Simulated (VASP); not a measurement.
# Si12CN16 (a cell with a defect) in VASP: single point with PBE

Aim: the single point of Si12CN16 (a cell with a defect) with PBE.

Program: VASP 6.6.1. These are calculated values, not measurements. Logs are shortened: lines on timing, memory, paths and dates and some standing lists are left out, and cuts for length are marked.

### Step 1. The cell of the first run

The cell holds a defect, 29 atoms: a = 7.663 Å, b = 7.663 Å, c = 5.852 Å, α = 90.00°, β = 90.00°, γ = 120.00°.

### Step 2. Single point, PBE

INCAR

```
SYSTEM = Si12CN16
PREC = Accurate ; ENCUT = 520
EDIFF = 1E-6 ; ISMEAR = -1
SIGMA = 0.01 ; LREAL = Auto
LASPH = .TRUE. ; NELM = 80
ALGO = Normal ; ISIF = 2
LWAVE = .FALSE. ; LCHARG = .FALSE.
GGA = PE ; NBANDS = 86
```

KPOINTS

```
Automatic mesh
0
Gamma
  2 2 2
  0.5 0.5 0.5
```

POSCAR

```
Si12CN16
1.0
    7.6633883300      0.0000000000      0.0000000000
   -3.8316941700      6.6366889800      0.0000000000
    0.0000000000      0.0000000000      5.8522780000
Si N C
12 16 1
Direct
    0.2341434000      0.8242998900      0.3781775100
    0.4073304600      0.2276333500      0.1306951100
    0.8269957600      0.5915973700      0.1282625100
    0.1779175400      0.4072997800      0.3779861900
    0.5919986700      0.7619092200      0.3738528000
    0.7713482000      0.1763845800      0.1317508600
    0.2305689800      0.8151355700      0.8772280900
    0.4041471900      0.2273244600      0.6320376900
    0.8257836700      0.5929696700      0.6277292000
    0.1523216600      0.3640812100      0.8851601800
    0.5805324300      0.7448924000      0.8717855700
    0.7593347300      0.1710921400      0.6097206900
    0.3340983600      0.6648395400      0.3763509300
    0.6668268900      0.3299012600      0.1319715600
    0.9706000700      0.6707519200      0.3792183200
    0.3027931800      0.9660103100      0.1255799000
    0.6701557300      0.6964146800      0.1249375600
    0.3255739700      0.2925967500      0.3806707000
    0.0278434400      0.3398932600      0.1425254900
    0.6911603700      0.0220001400      0.3694682600
    0.3247046200      0.6515126700      0.8751526300
    0.6645399100      0.3300417900      0.6275359400
    0.9675172300      0.6654735300      0.8776946800
    0.3089791600      0.9668410900      0.6309263500
    0.6594103800      0.6851376000      0.6214003800
    0.3527885200      0.3143571300      0.8828177000
    0.0230587300      0.3344387700      0.6210534200
    0.7380362700      0.0340934200      0.8688450600
   -0.0380868900      0.0893114900     -0.2168884400
```

Potentials or basis: VASP PAW PBE potentials, release 64 (Si, N, C).

Launch:

```
$ cat potpaw_PBE.64/Si/POTCAR potpaw_PBE.64/N/POTCAR potpaw_PBE.64/C/POTCAR > POTCAR
$ mpirun -np 1 vasp_std > vasp.out
```

OUTCAR:

```text
SYSTEM = Si12CN16
   PREC = Accurate
   ENCUT = 520
   EDIFF = 1E-6
   ISMEAR = -1
   LREAL = Auto
   LASPH = .TRUE.
   NELM = 80
   ISIF = 2
   GGA = PE

 ion  position               nearest neighbor table
   1  0.234  0.824  0.378-  13 1.74  16 1.75  24 1.76  15 1.76   7 2.92   7 2.93   4 3.00   5 3.01
                             2 3.05   8 3.07   3 3.08   9 3.09
   2  0.407  0.228  0.131-  26 1.73  14 1.74  16 1.75  18 1.76   8 2.92   8 2.93  10 3.00   6 3.01
                             3 3.03   1 3.05   4 3.08   7 3.12
   3  0.827  0.592  0.128-  23 1.74  17 1.75  14 1.75  15 1.75   9 2.92   9 2.93   6 2.99   2 3.03
                             7 3.06   5 3.06  11 3.07   1 3.08
   4  0.178  0.407  0.378-  19 1.70  13 1.72  18 1.75  27 1.76  10 2.90   5 2.97  10 2.98   1 3.00
                             6 3.07   2 3.08   8 3.08  12 3.10
   5  0.592  0.762  0.374-  13 1.73  25 1.74  17 1.74  20 1.74  11 2.92  11 2.94   4 2.97   1 3.01
                            12 3.06   3 3.06   9 3.07   6 3.10
   6  0.771  0.176  0.132-  14 1.72  19 1.72  20 1.73  28 1.83  12 2.80  10 2.91   3 2.99   2 3.01
                            12 3.06   4 3.07   5 3.10
   7  0.231  0.815  0.877-  21 1.73  23 1.75  24 1.76  16 1.77   1 2.92   1 2.93  11 2.99   3 3.06
                             9 3.06   8 3.10   2 3.12
   8  0.404  0.227  0.632-  26 1.74  22 1.74  24 1.75  18 1.75   2 2.92   2 2.93  12 2.96  10 3.01
                             9 3.04   1 3.07   4 3.08   7 3.10
   9  0.826  0.593  0.628-  23 1.74  25 1.74  15 1.74  22 1.76   3 2.92   3 2.93  12 3.01  11 3.02
[... 7 lines left out ...]
  13  0.334  0.665  0.376-   4 1.72   5 1.73   1 1.74
  14  0.667  0.330  0.132-   6 1.72   2 1.74   3 1.75
  15  0.971  0.671  0.379-   9 1.74   3 1.75   1 1.76
  16  0.303  0.966  0.126-   2 1.75   1 1.75   7 1.77
  17  0.670  0.696  0.125-   5 1.74   3 1.75  11 1.75
  18  0.326  0.293  0.381-   4 1.75   8 1.75   2 1.76
  19  0.028  0.340  0.143-   4 1.70   6 1.72  10 1.74
  20  0.691  0.022  0.369-  12 1.72   6 1.73   5 1.74
  21  0.325  0.652  0.875-  11 1.72   7 1.73  10 1.92
  22  0.665  0.330  0.628-  12 1.71   8 1.74   9 1.76
  23  0.968  0.665  0.878-   3 1.74   9 1.74   7 1.75
  24  0.309  0.967  0.631-   8 1.75   1 1.76   7 1.76
  25  0.659  0.685  0.621-  11 1.73   5 1.74   9 1.74
  26  0.353  0.314  0.883-   2 1.73   8 1.74  10 1.76
  27  0.023  0.334  0.621-   4 1.76  12 1.77  10 1.79
  28  0.738  0.034  0.869-  29 1.63  12 1.80   6 1.83  11 1.92
  29  0.962  0.089  0.783-  28 1.63  10 1.96  12 2.19

  LATTYP: Found a hexagonal cell.
 ALAT       =     7.6633883300
 C/A-ratio  =     0.7636671597

  Lattice vectors:

 A1 = (   7.6633883300,   0.0000000000,   0.0000000000)
 A2 = (  -3.8316941700,   6.6366889800,   0.0000000000)
 A3 = (   0.0000000000,   0.0000000000,   5.8522780000)

Analysis of symmetry for initial positions (statically):
=====================================================================
 Subroutine PRICEL returns:
 Original cell was already a primitive cell.

 Routine SETGRP: Setting up the symmetry group for a
 hexagonal supercell.

 Subroutine GETGRP returns: Found  1 space group operations
 (whereof  1 operations were pure point group operations)
 out of a pool of 24 trial point group operations.

The static configuration has the point symmetry C_1 .

Analysis of symmetry for dynamics (positions and initial velocities):
=====================================================================
 Subroutine PRICEL returns:
 Original cell was already a primitive cell.

 Routine SETGRP: Setting up the symmetry group for a
 hexagonal supercell.

 Subroutine GETGRP returns: Found  1 space group operations
 (whereof  1 operations were pure point group operations)
 out of a pool of 24 trial point group operations.

The dynamic configuration has the point symmetry C_1 .

 Subroutine INISYM returns: Found  1 space group operations
 (whereof  1 operations are pure point group operations),
 and found     1 'primitive' translations

----------------------------------------------------------------------------------------

                                     Primitive cell

  volume of cell :     297.6441

  direct lattice vectors                    reciprocal lattice vectors
     7.663388330  0.000000000  0.000000000     0.130490582  0.075338772  0.000000000
    -3.831694170  6.636688980  0.000000000     0.000000000  0.150677545  0.000000000
     0.000000000  0.000000000  5.852278000     0.000000000  0.000000000  0.170873632

  length of vectors
     7.663388330  7.663388339  5.852278000     0.150677545  0.150677545  0.170873632
[... 75 lines left out ...]
     0.065245291  0.037669386  0.000000000     0.500000000  0.000000000  0.000000000
     0.000000000  0.075338772  0.000000000     0.000000000  0.500000000  0.000000000
     0.000000000  0.000000000  0.085436816     0.000000000  0.000000000  0.500000000

  Length of vectors
     0.075338772  0.075338772  0.085436816

  Shift w.r.t. Gamma in fractional coordinates (k-lattice)
     0.500000000  0.500000000  0.500000000

 Subroutine IBZKPT returns following result:
 ===========================================

 Found     12 irreducible k-points:

 Following reciprocal coordinates:
            Coordinates               Weight
  0.250000  0.250000  0.250000      2.000000
 -0.250000  0.500000  0.250000      2.000000
  0.500000  0.250000  0.250000      2.000000
 -0.250000 -0.250000  0.250000      2.000000
  0.250000  0.500000  0.250000      2.000000
  0.500000 -0.250000  0.250000      2.000000
 -0.250000  0.250000  0.250000      2.000000
 -0.250000  0.000000  0.250000      2.000000
  0.000000 -0.250000  0.250000      2.000000
  0.250000 -0.250000  0.250000      2.000000
  0.250000 -0.000000  0.250000      2.000000
  0.000000  0.250000  0.250000      2.000000
   k-points           NKPTS =     12   k-points in BZ     NKDIM =     12   number of bands    NBANDS=     86
   number of dos      NEDOS =    301   number of ions     NIONS =     29
   total plane-waves  NPLWV = 172800
   dimension x,y,z NGX =    60 NGY =   60 NGZ =   48
   dimension x,y,z NGXF=   120 NGYF=  120 NGZF=   96
   ions per type =              12  16   1
   NGX,Y,Z   is equivalent  to a cutoff of  13.02, 13.02, 13.64 a.u.
   NGXF,Y,Z  is equivalent  to a cutoff of  26.03, 26.03, 27.27 a.u.
 SYSTEM =  Si12CN16
   PREC   = accura    normal or accurate (medium, high low for compatibility)
   ISTART =      0    job   : 0-new  1-cont  2-samecut
   ICHARG =      2    charge: 1-file 2-atom 10-const
   ISPIN  =      1    spin polarized calculation?
   LNONCOLLINEAR =      F non collinear calculations
   LSORBIT =      F    spin-orbit coupling
   LASPH  =      T    aspherical Exc in radial PAW
   ENCUT  =  520.0 eV  38.22 Ry    6.18 a.u.  14.25 14.25 10.88*2*pi/ulx,y,z
   NELM   =     80;   NELMIN=  2; NELMDL= -5     # of ELM steps
   EDIFF  = 0.1E-05   stopping-criterion for ELM
   LREAL  =      T    real-space projection
   EDIFFG = 0.1E-04   stopping-criterion for IOM
   NSW    =      0    number of steps for IOM
   IBRION =     -1    ionic relax: 0-MD 1-quasi-New 2-CG
   NFREE  =      0    steps in history (QN), initial steepest desc. (CG)
   ISIF   =      2    stress and relaxation
   ISYM   =      2    0-nonsym 1-usesym 2-fastsym
   POTIM  = 0.5000    time-step for ionic-motion
   TEBEG  =    0.0;   TEEND  =   0.0 temperature during run
   PSTRESS=    0.0 pullay stress
   NELECT =     132.0000    total number of electrons
   NUPDOWN=      -1.0000    fix difference up-down
   EMIN   =  10.00;   EMAX   =-10.00  energy-range for DOS
   EFERMI =   0.00;   METHOD = LEGACY
   ISMEAR =    -1;   SIGMA  =   0.01  broadening in eV -4-tet -1-fermi 0-gaus
   EFERMI_NEDOS =   21; number of points for ismear=-14 and -15
   IALGO  =     38    algorithm
   IMIX   =      4    mixing-type and parameters
     AMIX     =   0.40;   BMIX     =  1.00
     AMIX_MAG =   1.60;   BMIX_MAG =  1.00
  volume/ion in A,a.u.               =      10.26        69.26
  Fermi-wavevector in a.u.,A,eV,Ry     =   1.248438  2.359206 21.206013  1.558598
  Thomas-Fermi vector in A             =   2.382525
   LORBIT       =      0    0 simple, 1 ext, 2 COOP (PROOUT), +10 PAW based schemes
   GGA     = PE    functional components
   LHFCALC =     F    Hartree Fock is set to
   AEXX    =    0.0000 exact exchange contribution
   IVDW    =     0    specifies the selected vdW correction
   LEPSILON=     F    determine dielectric tensor
   LRPA    =     F    only Hartree local field effects (RPA)
 non-spin polarized calculation
  energy-cutoff  :      520.00
  volume of cell :      297.64
 maximum number of plane-waves:      8019
 NGX is ok and might be reduce to    60
   NGX = 29   NGY = 29   NGZ = 21

 number of electron     131.9999999 magnetization

 Free energy of the ion-electron system (eV)
  ---------------------------------------------------
  ext. energy  EPLUGINS =         0.00000000
  ---------------------------------------------------
  free energy    TOTEN  =      -231.04000903 eV

  energy without entropy =     -231.04000903  energy(sigma->0) =     -231.04000903

 E-fermi :   8.3879     XC(G=0): -10.9289

 val. band max:        8.0938543823   @ k =  -0.2500   0.2500   0.2500
 cond. band min:      10.1308143928   @ k =   0.2500  -0.2500   0.2500
 fundamental gap:      2.0369600105
 Fermi energy:         8.3879296281

 k-point     1 :       0.2500    0.2500    0.2500
  band No.  band energies     occupation
      1     -11.3203      2.00000
      2     -10.6083      2.00000
      3     -10.2276      2.00000
      4      -9.8573      2.00000
      5      -9.5059      2.00000
      6      -9.1663      2.00000
[... 961 lines left out ...]
     77      12.8292      0.00000
     78      13.0275      0.00000
 [bands above 78 left out]

------------------------ aborting loop because EDIFF is reached ----------------------------------------

  FORCE on cell =-STRESS in cart. coord.  units (eV):
  Direction    XX          YY          ZZ          XY          YZ          ZX
  --------------------------------------------------------------------------------------
  -------------------------------------------------------------------------------------
  Total        6.7759468     -4.0107724      8.2775013     -1.4268373      1.3651010      1.4516365
  in kB       36.4739942    -21.5894390     44.5566565     -7.6804699      7.3481520      7.8139605
  external PRESSURE =      19.8137372 kB  Pullay stress =       0.0000000 kB

 VOLUME and BASIS-vectors are now :
 -----------------------------------------------------------------------------
  energy-cutoff  :      520.00
  volume of cell :      297.64
      direct lattice vectors                 reciprocal lattice vectors
     7.663388330  0.000000000  0.000000000     0.130490582  0.075338772  0.000000000
    -3.831694170  6.636688980  0.000000000     0.000000000  0.150677545  0.000000000
     0.000000000  0.000000000  5.852278000     0.000000000  0.000000000  0.170873632

 POSITION                                       TOTAL-FORCE (eV/Angst)
 -----------------------------------------------------------------------------------
     -1.36413      5.47062      2.21320        -0.139110     -0.119120      0.030976
      2.24931      1.51073      0.76486        -0.051022      0.057581     -0.048193
      4.07077      3.92625      0.75063         0.016632     -0.018775     -0.007320
     -0.19720      2.70312      2.21208        -0.021321     -0.007380      0.019880
      1.61731      5.05655      2.18789         0.034339     -0.041871      0.017441
      5.23529      1.17061      0.77104         0.075088      0.118860      0.018391
[... 21 lines left out ...]
      5.52522      0.22627      5.08472        -0.190008      0.052595      0.036197
      7.02930      0.59273      4.58299         0.065685      0.031957     -0.042674
 -----------------------------------------------------------------------------------
    total drift:                                0.009073      0.009348      0.006113

  FREE ENERGIE OF THE ION-ELECTRON SYSTEM (eV)
  ---------------------------------------------------
  free  energy   TOTEN  =      -231.0400090325 eV

  energy  without entropy=     -231.0400090325  energy(sigma->0) =     -231.04000903
```

Run time: 8.6 min. Hardware: 1 thread of Intel Xeon Platinum 8375C at 2.90GHz (Ice Lake), shared host; peak memory 0.52 GiB.

What came out:

```
Free energy            : -231.0400 eV
Pressure               : 2.0 GPa
Largest force          : 0.209 eV/Å
Band gap on the k mesh : 2.04 eV
```

Forces in eV/Å, atoms in the order of the input:
```
Si  -0.139 -0.119  0.031
Si  -0.051  0.058 -0.048
Si   0.017 -0.019 -0.007
Si  -0.021 -0.007  0.020
Si   0.034 -0.042  0.017
Si   0.075  0.119  0.018
Si  -0.151 -0.069  0.049
Si  -0.035  0.082  0.000
Si   0.014 -0.035 -0.010
Si   0.042  0.000  0.042
Si   0.069 -0.022  0.053
Si   0.171  0.101 -0.049
N   -0.009 -0.041  0.106
N    0.072  0.025 -0.054
N    0.067  0.108 -0.040
N    0.013 -0.077 -0.042
N   -0.029  0.023 -0.007
N    0.031 -0.032 -0.026
N   -0.075 -0.099 -0.021
N    0.000  0.067  0.032
N   -0.028  0.035  0.162
N    0.009  0.024 -0.074
N    0.086  0.093 -0.038
N    0.029 -0.130 -0.035
N    0.013  0.031  0.002
N    0.083 -0.041 -0.014
N   -0.162 -0.116 -0.063
N   -0.190  0.053  0.036
C    0.066  0.032 -0.043
```

Stress tensor (GPa, compression positive):
```
 3.65 -0.77  0.78
-0.77 -2.16  0.73
 0.78  0.73  4.46
```

Levels at points of the mesh, in eV from the valence-band top:
| k point | band 62 | band 63 | band 64 | band 65 | band 66 | band 67 | band 68 | band 69 | band 70 | band 71 |
| --- | --- | --- | --- | --- | --- | --- | --- | --- | --- | --- |
| (0.25, 0.25, 0.25) | -2.20 | -2.11 | -1.72 | -1.61 | -0.11 | 2.08 | 3.26 | 3.57 | 3.80 | 4.09 |
